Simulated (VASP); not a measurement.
# CdF2 (Fm-3m) in VASP: further runs, part 2 of 2

VASP 6.6.1. The steps go on from the part before.

## (6) Single point, PBE

The input, INCAR:

```
SYSTEM = CdF2
PREC = Accurate ; ENCUT = 600
EDIFF = 1E-6 ; ISMEAR = 0
SIGMA = 0.01 ; LREAL = .False.
LASPH = .True. ; NELM = 120
ALGO = Normal ; ISIF = 2
LWAVE = .False. ; LCHARG = .True.
GGA = PE ; LELF = .True.
LVHAR = .True. ; NBANDS = 20
GGA_COMPAT = .False.
```

The input, KPOINTS:

```
Automatic mesh
0
Gamma
  8 8 8
  0 0 0
```

The input, POSCAR:

```
CdF2
1.0
    0.0000000000      2.6825809990      2.6825809990
    2.6825809990      0.0000000000      2.6825809990
    2.6825809990      2.6825809990      0.0000000000
Cd F
1 2
Direct
    0.0000000000      0.0000000000      0.0000000000
    0.2500000000      0.2500000000      0.2500000000
    0.7500000000      0.7500000000      0.7500000000
```

Potentials or basis: VASP PAW PBE potentials, release 64 (Cd, F).

Launch:

```sh
$ cat potpaw_PBE.64/Cd/POTCAR potpaw_PBE.64/F/POTCAR > POTCAR
$ mpirun -np 1 vasp_std > vasp.out
```

OUTCAR:

```text
SYSTEM = CdF2
   PREC = Accurate
   ENCUT = 600
   EDIFF = 1E-6
   ISMEAR = 0
   LREAL = .False.
   LASPH = .True.
   NELM = 120
   ISIF = 2
   GGA = PE

 ion  position               nearest neighbor table
   1  0.000  0.000  0.000-   3 2.32   3 2.32   3 2.32   2 2.32   3 2.32   2 2.32   2 2.32   2 2.32

   2  0.250  0.250  0.250-   1 2.32   1 2.32   1 2.32   1 2.32
   3  0.750  0.750  0.750-   1 2.32   1 2.32   1 2.32   1 2.32

  LATTYP: Found a face centered cubic cell.
 ALAT       =     5.3651619980

  Lattice vectors:

 A1 = (   0.0000000000,   2.6825809990,   2.6825809990)
 A2 = (   2.6825809990,   0.0000000000,   2.6825809990)
 A3 = (   2.6825809990,   2.6825809990,   0.0000000000)

Analysis of symmetry for initial positions (statically):
=====================================================================
 Subroutine PRICEL returns:
 Original cell was already a primitive cell.

 Routine SETGRP: Setting up the symmetry group for a
 face centered cubic supercell.

 Subroutine GETGRP returns: Found 48 space group operations
[... 9 lines left out ...]

 Routine SETGRP: Setting up the symmetry group for a
 face centered cubic supercell.

 Subroutine GETGRP returns: Found 48 space group operations
[... 11 lines left out ...]
                                     Primitive cell

  volume of cell :      38.6090

  direct lattice vectors                    reciprocal lattice vectors
     0.000000000  2.682580999  2.682580999    -0.186387662  0.186387662  0.186387662
     2.682580999  0.000000000  2.682580999     0.186387662 -0.186387662  0.186387662
     2.682580999  2.682580999  0.000000000     0.186387662  0.186387662 -0.186387662

  length of vectors
     3.793742431  3.793742431  3.793742431     0.322832900  0.322832900  0.322832900

  position of ions in fractional coordinates (direct lattice)
     0.000000000  0.000000000  0.000000000
     0.250000000  0.250000000  0.250000000
     0.750000000  0.750000000  0.750000000

  ion indices of the primitive-cell ions
   primitive index   ion index
                 1           1
                 2           2
                 3           3

----------------------------------------------------------------------------------------

 KPOINTS: Automatic mesh

Automatic generation of k-mesh.
 Grid dimensions read from file:
 generate k-points for:    8    8    8

 Generating k-lattice:

  Cartesian coordinates                     Fractional coordinates (reciprocal lattice)
    -0.023298458  0.023298458  0.023298458     0.125000000  0.000000000  0.000000000
     0.023298458 -0.023298458  0.023298458     0.000000000  0.125000000  0.000000000
     0.023298458  0.023298458 -0.023298458     0.000000000  0.000000000  0.125000000

  Length of vectors
     0.040354113  0.040354113  0.040354113

  Shift w.r.t. Gamma in fractional coordinates (k-lattice)
     0.000000000  0.000000000  0.000000000

 Subroutine IBZKPT returns following result:
 ===========================================

 Found     29 irreducible k-points:

 Following reciprocal coordinates:
            Coordinates               Weight
  0.000000  0.000000  0.000000      1.000000
  0.125000  0.000000  0.000000      8.000000
  0.250000  0.000000  0.000000      8.000000
  0.375000  0.000000  0.000000      8.000000
  0.500000  0.000000  0.000000      4.000000
  0.125000  0.125000  0.000000      6.000000
[... 16 lines left out ...]
  0.500000  0.250000  0.125000     48.000000
 -0.375000  0.250000  0.125000     24.000000
 [... further k-points ...]
   k-points           NKPTS =     29   k-points in BZ     NKDIM =     29   number of bands    NBANDS=     20
   number of dos      NEDOS =    301   number of ions     NIONS =      3
   total plane-waves  NPLWV =  27000
   dimension x,y,z NGX =    30 NGY =   30 NGZ =   30
   dimension x,y,z NGXF=    60 NGYF=   60 NGZF=   60
   ions per type =               1   2
   NGX,Y,Z   is equivalent  to a cutoff of  13.15, 13.15, 13.15 a.u.
   NGXF,Y,Z  is equivalent  to a cutoff of  26.29, 26.29, 26.29 a.u.
 SYSTEM =  CdF2
   PREC   = accura    normal or accurate (medium, high low for compatibility)
   ISTART =      0    job   : 0-new  1-cont  2-samecut
   ICHARG =      2    charge: 1-file 2-atom 10-const
   ISPIN  =      1    spin polarized calculation?
   LNONCOLLINEAR =      F non collinear calculations
   LSORBIT =      F    spin-orbit coupling
   LASPH  =      T    aspherical Exc in radial PAW
   ENCUT  =  600.0 eV  44.10 Ry    6.64 a.u.   7.58  7.58  7.58*2*pi/ulx,y,z
   NELM   =    120;   NELMIN=  2; NELMDL= -5     # of ELM steps
   EDIFF  = 0.1E-05   stopping-criterion for ELM
   LREAL  =      F    real-space projection
   EDIFFG = 0.1E-04   stopping-criterion for IOM
   NSW    =      0    number of steps for IOM
   IBRION =     -1    ionic relax: 0-MD 1-quasi-New 2-CG
   NFREE  =      0    steps in history (QN), initial steepest desc. (CG)
   ISIF   =      2    stress and relaxation
   ISYM   =      2    0-nonsym 1-usesym 2-fastsym
   POTIM  = 0.5000    time-step for ionic-motion
   TEBEG  =    0.0;   TEEND  =   0.0 temperature during run
   PSTRESS=    0.0 pullay stress
   NELECT =      26.0000    total number of electrons
   NUPDOWN=      -1.0000    fix difference up-down
   EMIN   =  10.00;   EMAX   =-10.00  energy-range for DOS
   EFERMI =   0.00;   METHOD = LEGACY
   ISMEAR =     0;   SIGMA  =   0.01  broadening in eV -4-tet -1-fermi 0-gaus
   EFERMI_NEDOS =   21; number of points for ismear=-14 and -15
   IALGO  =     38    algorithm
   IMIX   =      4    mixing-type and parameters
     AMIX     =   0.40;   BMIX     =  1.00
     AMIX_MAG =   1.60;   BMIX_MAG =  1.00
  volume/ion in A,a.u.               =      12.87        86.85
  Fermi-wavevector in a.u.,A,eV,Ry     =   1.434949  2.711660 28.015462  2.059078
  Thomas-Fermi vector in A             =   2.554301
   LORBIT       =      0    0 simple, 1 ext, 2 COOP (PROOUT), +10 PAW based schemes
   GGA     = PE    functional components
   LHFCALC =     F    Hartree Fock is set to
   AEXX    =    0.0000 exact exchange contribution
   IVDW    =     0    specifies the selected vdW correction
   LEPSILON=     F    determine dielectric tensor
   LRPA    =     F    only Hartree local field effects (RPA)
 non-spin polarized calculation
 Gauss-broadening in eV      SIGMA  =   0.01
  energy-cutoff  :      600.00
  volume of cell :       38.61
 maximum number of plane-waves:      1308
   NGX = 15   NGY = 15   NGZ = 15

 number of electron      25.9999981 magnetization

 Free energy of the ion-electron system (eV)
  ---------------------------------------------------
  ext. energy  EPLUGINS =         0.00000000
  ---------------------------------------------------
  free energy    TOTEN  =       -10.84037017 eV

  energy without entropy =      -10.84037017  energy(sigma->0) =      -10.84037017

 E-fermi :  -1.1740     XC(G=0): -10.4814

 val. band max:       -1.2168169001   @ k =  -0.2500   0.5000   0.2500
 cond. band min:       1.8981994301   @ k =   0.0000   0.0000   0.0000
 fundamental gap:      3.1150163302
 Fermi energy:        -1.1739668925

 k-point     1 :       0.0000    0.0000    0.0000
  band No.  band energies     occupation
      1     -22.0943      2.00000
      2     -20.9528      2.00000
      3      -6.8722      2.00000
      4      -6.8722      2.00000
      5      -6.8722      2.00000
      6      -5.6077      2.00000
[... 12 lines left out ...]
     19      18.7763      0.00000
     20      18.7763      0.00000

 k-point     2 :       0.1250    0.0000    0.0000
  band No.  band energies     occupation
      1     -22.0432      2.00000
      2     -20.9989      2.00000
      3      -6.8116      2.00000
      4      -6.8116      2.00000
      5      -6.7013      2.00000
      6      -5.6269      2.00000
[... 12 lines left out ...]
     19      18.3784      0.00000
     20      18.3784      0.00000
[... 465 lines left out ...]
      3      -6.4369      2.00000
      4      -6.3265      2.00000
      5      -5.8605      2.00000
      6      -5.6053      2.00000
[... 12 lines left out ...]
     19      17.8070      0.00000
     20      20.7977      0.00000

 k-point    24 :      -0.3750    0.2500    0.1250
  band No.  band energies     occupation
      1     -21.5084      2.00000
      2     -21.4692      2.00000
      3      -6.4062      2.00000
      4      -6.2862      2.00000
      5      -5.6751      2.00000
      6      -5.6470      2.00000
[... 12 lines left out ...]
     19      17.5913      0.00000
     20      21.1743      0.00000

 [... further k-points ...]

------------------------ aborting loop because EDIFF is reached ----------------------------------------

  FORCE on cell =-STRESS in cart. coord.  units (eV):
  Direction    XX          YY          ZZ          XY          YZ          ZX
  --------------------------------------------------------------------------------------
  -------------------------------------------------------------------------------------
  Total        1.8409450      1.8409450      1.8409450     -0.0000000      0.0000000      0.0000000
  in kB       76.3946380     76.3946380     76.3946380     -0.0000000      0.0000000      0.0000000
  external PRESSURE =      76.3946380 kB  Pullay stress =       0.0000000 kB

 VOLUME and BASIS-vectors are now :
 -----------------------------------------------------------------------------
  energy-cutoff  :      600.00
  volume of cell :       38.61
      direct lattice vectors                 reciprocal lattice vectors
     0.000000000  2.682580999  2.682580999    -0.186387662  0.186387662  0.186387662
     2.682580999  0.000000000  2.682580999     0.186387662 -0.186387662  0.186387662
     2.682580999  2.682580999  0.000000000     0.186387662  0.186387662 -0.186387662

 POSITION                                       TOTAL-FORCE (eV/Angst)
 -----------------------------------------------------------------------------------
      0.00000      0.00000      0.00000        -0.000000     -0.000000     -0.000000
      1.34129      1.34129      1.34129         0.000000      0.000000     -0.000000
      4.02387      4.02387      4.02387        -0.000000     -0.000000      0.000000
 -----------------------------------------------------------------------------------
    total drift:                                0.000000     -0.000000      0.000000

  FREE ENERGIE OF THE ION-ELECTRON SYSTEM (eV)
  ---------------------------------------------------
  free  energy   TOTEN  =       -10.8403701698 eV

  energy  without entropy=      -10.8403701698  energy(sigma->0) =      -10.84037017
```

stdout:

```text
POSCAR found type information on POSCAR CdF
 POSCAR found :  2 types and       3 ions
 scaLAPACK will be used
 LDA part: xc-table for (Slater+PW92), standard interpolation
 POSCAR, INCAR and KPOINTS ok, starting setup
 FFT: planning ... GRIDC
 FFT: planning ... GRID_SOFT
 FFT: planning ... GRID
 WAVECAR not read
 entering main loop
```

Run time: 48 s. Hardware: 1 thread of Intel Xeon 8259CL, shared host; peak memory 0.18 GiB.

What came out:

| Quantity | Value |
| --- | --- |
| Free energy | -10.8404 eV |
| Pressure | 7.6 GPa |
| Band gap on the k mesh | 3.12 eV, indirect (least direct gap 3.60 eV) |

Levels at points of the mesh, in eV from the valence-band top:
```
           k point  band 11  band 12  band 13  band 14  band 15  band 16
(0.00, 0.00, 0.00)    -0.48    -0.48    -0.48     3.12    12.77    12.77
(0.50, 0.00, 0.00)    -1.89    -0.39    -0.39     7.27     9.20    14.61
(0.50, 0.50, 0.00)    -0.52    -0.09    -0.09     8.11     9.73    11.95
```

## (7) The runs side by side

| level | potentials or basis | k mesh | cutoff (eV) | gap on the mesh (eV) | pressure (GPa) |
| --- | --- | --- | --- | --- | --- |
| PBE | VASP PAW PBE potentials, release 64 (Cd, F) | 4 × 4 × 4 | 600 | 3.11 | 7.6 |
| PBEsol | VASP PAW PBE potentials, release 64 (Cd, F) | 4 × 4 × 4 | 600 | 2.95 | 1.9 |
| LDA | VASP PAW LDA potentials, release 64 (Cd, F) | 4 × 4 × 4 | 600 | 2.84 | -3.6 |
| r2SCAN | VASP PAW PBE potentials, release 64 (Cd, F) | 4 × 4 × 4 | 660 | 3.80 | 2.3 |
| PBE | VASP PAW PBE potentials, release 64 (Cd, F) | 8 × 8 × 8 | 600 | 3.12 | 7.6 |

Alike in all rows: task single point; no spin polarisation; cell as given; smearing gaussian 0.01 eV.

Caveats: some runs use coarse meshes; the PAW data sets were made with another functional, which shifts forces and pressure a little (some runs).

Absolute energies hang on the potentials; compare differences alone.
